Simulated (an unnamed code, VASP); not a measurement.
Two plane-wave programs on NbSi2

File INCAR:

```
PREC = Accurate ; ENCUT = 520
EDIFF = 1E-6 ; ISMEAR = 0
SIGMA = 0.05 ; LREAL = F
LASPH = T ; NELM = 80
ALGO = Normal ; ISIF = 2
LWAVE = F ; LCHARG = F
GGA = PE ; NBANDS = 42
```

The input KPOINTS:

```
regular mesh
0
Gamma
  9 9 6
```

POSCAR

```
NbSi2
1.0
    4.5648856350      0.0000000000      0.0000000000
   -2.2824428175      3.9533069252      0.0000000000
    0.0000000000      0.0000000000      6.2443922195
Nb Si
3 6
Direct
    0.5000000000      0.0000000000      0.5000000000
    0.5000000000      0.5000000000      0.8333333333
    0.0000000000      0.5000000000      0.1666666667
    0.1599000000      0.3198000000      0.5000000000
    0.8401000000      0.1599000000      0.8333333333
    0.6802000000      0.8401000000      0.1666666667
    0.8401000000      0.6802000000      0.5000000000
    0.1599000000      0.8401000000      0.8333333333
    0.3198000000      0.1599000000      0.1666666667
```

Input for the unnamed code:

```yaml
crystal:
  lattice:
    - [4.564885635, 0.0, 0.0]
    - [-2.2824428175, 3.9533069252, 0.0]
    - [0.0, 0.0, 6.2443922195]
  atoms:
    - { symbol: Nb, position: [0.5, 0.0, 0.5] }
    - { symbol: Nb, position: [0.5, 0.5, 0.8333333333] }
    - { symbol: Nb, position: [0.0, 0.5, 0.1666666667] }
    - { symbol: Si, position: [0.1599, 0.3198, 0.5] }
    - { symbol: Si, position: [0.8401, 0.1599, 0.8333333333] }
    - { symbol: Si, position: [0.6802, 0.8401, 0.1666666667] }
    - { symbol: Si, position: [0.8401, 0.6802, 0.5] }
    - { symbol: Si, position: [0.1599, 0.8401, 0.8333333333] }
    - { symbol: Si, position: [0.3198, 0.1599, 0.1666666667] }
basis:
  ecutwfc: 420
  fft_grid_basis: typed
kpoints:
  mp_grid: { grid: [9, 9, 6] }
hamiltonian:
  xc: pbe
  pseudopotentials: { kind: paw }
scf:
  occupations: { method: gaussian, width: 0.05 }
output:
  forces: true
  stress: true
  eigenvalues: true
  bader: true
  write_density: true
  volumetric_format: npy
  elf: true
```

Alike in both runs: task single point; functional PBE; k mesh 9 × 9 × 6; occupations gaussian, width 0.05 eV; no spin polarisation.

```csv
,VASP,unnamed code
version,VASP 6.6.1,unnamed code
potentials or method,"VASP PAW PBE potentials, release 64 (Nb_sv, Si)","scalar-relativistic, plane waves, PAW"
plane-wave cutoff (eV),520,420
valence electrons in the cell,63,63
```

|  | VASP | unnamed code | unnamed code less VASP |
| --- | --- | --- | --- |
| gap on the k mesh at the Fermi level (eV) | none | none | - |
| rms of the force components (eV/Å) | 0.036 | 0.036 | -0.0005 |

Atom by atom the forces differ by 0.000 eV/Å (rms over components). A gap of «none» marks a metal or a gap that the smearing closes.

Cost of the runs:

- unnamed code: 117 s of wall time on 2 threads of an Arm Neoverse N1, started by `dft run input.yaml --threads 2 --pin off --max-ram 4096MiB --backend cpu --events-out ev --progress --plain --runs-dir out`.

Each run was timed once on a shared host, so it is rough. A time includes anything else that the run computed. The unnamed code was a development build. These times show the scale of the cost.
